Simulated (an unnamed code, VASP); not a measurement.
**TaOF in VASP and in the unnamed code**

File INCAR:

```
PREC = Accurate
ENCUT = 520
EDIFF = 1E-6
ISMEAR = 0
SIGMA = 0.1
LREAL = F
LASPH = T
NELM = 100
ALGO = Normal
ISIF = 2
LWAVE = F
LCHARG = F
GGA = PE
NBANDS = 19
```

The input KPOINTS:

```
regular mesh
0
Gamma
  6 6 6
```

POSCAR

```
TaOF
1.0
    3.4333960300      0.0000000000      0.0000000000
   -1.7166980100      2.9734081800      0.0000000000
    0.0000000000      0.0000000000      3.4293802800
Ta O F
1 1 1
Direct
    0.0000000000      0.0000000000      0.5000000000
    0.6666666700      0.3333333300      0.5000000000
    0.3333333300      0.6666666700      0.0000000000
```

Input for the unnamed code:

```yaml
crystal:
  lattice:
    - [3.43339603, 0.0, 0.0]
    - [-1.71669801, 2.97340818, 0.0]
    - [0.0, 0.0, 3.42938028]
  atoms:
    - { symbol: Ta, position: [0.0, 0.0, 0.5] }
    - { symbol: O, position: [0.66666667, 0.33333333, 0.5] }
    - { symbol: F, position: [0.33333333, 0.66666667, 0.0] }
basis:
  ecutwfc: 420
kpoints:
  mp_grid: { grid: [6, 6, 6] }
hamiltonian:
  xc: pbe
scf:
  occupations: { method: gaussian, width: 0.1 }
  lower_state_search: "off"
output:
  forces: true
  stress: true
  eigenvalues: true
```

Change from the starting cell: species swapped into the TaBeB type (P-6m2, No. 187).

Alike in both runs: task single point; functional PBE; k mesh 6 × 6 × 6; occupations gaussian, width 0.1 eV; no spin polarisation.

|  | VASP | unnamed code |
| --- | --- | --- |
| version | VASP 6.6.1 | unnamed code |
| potentials or method | VASP PAW PBE potentials, release 64 (Ta_pv, O, F) | scalar-relativistic, plane waves, PAW |
| plane-wave cutoff (eV) | 520 | 420 |
| valence electrons in the cell | 24 | 26 |

|  | VASP | unnamed code | unnamed code less VASP |
| --- | --- | --- | --- |
| gap on the k mesh at the Fermi level (eV) | none | none | - |
| pressure (GPa) | 6.2 | 5.9 | -0.34 |
| traceless stress, the component that is largest in VASP (GPa) | -18.28 | -17.75 | +0.531 |

A gap of «none» marks a metal or a gap that the smearing closes. VASP's potentials hold 24 valence electrons a cell and the unnamed code's 26, so a difference there can come from the potentials and not from the codes.

Neither program's run includes spin-orbit coupling.

Time and hardware:

- unnamed code: 0.9 s of wall time on 1 thread of an Intel Xeon 6975P-C (Granite Rapids), started by `dft run input.yaml --threads 1 --pin off --max-ram 2560MiB --backend cpu --events-out ev --progress --plain --runs-dir out`.

Each time is that of a single run on a host shared with other jobs, which can slow it. A time includes anything else that the run computed. The unnamed code was a development build. These times show the scale of the cost.
